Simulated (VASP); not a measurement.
Input of a VASP 6.6.1 run:

INCAR

```
ALGO = Normal
EDIFF = 1E-6
ENCUT = 600
GGA = CA
GGA_COMPAT = False
ISIF = 2
ISMEAR = 0
LASPH = True
LCHARG = False
LDAU = True
LDAUJ = 0 0 0
LDAUL = -1 2 -1
LDAUPRINT = 1
LDAUTYPE = 2
LDAUU = 0 4 0
LREAL = False
LWAVE = False
NBANDS = 31
NELM = 200
PREC = Accurate
SIGMA = 0.01
```

The input KPOINTS:

```
k-points
0
Gamma
  5 5 2
```

POSCAR

```
MgZn2O3
1.0
    3.0525990000      0.0000000000      0.0000000000
   -1.5263000000      2.6436280000      0.0000000000
    0.0000000000      0.0000000000      7.4520430000
Mg Zn O
1 2 3
Direct
    0.0000000000      0.0000000000      0.0000000000
    0.3333333333      0.6666666667      0.6684160000
    0.6666666667      0.3333333333      0.3315840000
    0.3333333333      0.6666666667      0.1607000000
    0.6666666667      0.3333333333      0.8393000000
    0.0000000000      0.0000000000      0.5000000000
```

Potentials or basis: VASP PAW LDA potentials, release 64 (Mg, Zn, O).

Command:

```sh
$ cat potpaw_LDA.64/Mg/POTCAR potpaw_LDA.64/Zn/POTCAR potpaw_LDA.64/O/POTCAR > POTCAR
$ mpirun -np 1 vasp_std > vasp.out
```

(1) Estimate the band gap on the k mesh.

(2) Estimate the pressure.

Results:

(1) 2.03 eV.

(2) -18.7 GPa.

Caveat: the k points lie up to 0.48 Å⁻¹ apart.

Timing: the LDA+U single point behind this (6 atoms in its input) took 17 s (wall time) on one MPI rank of Intel Xeon 8481C. The host was shared with other jobs.
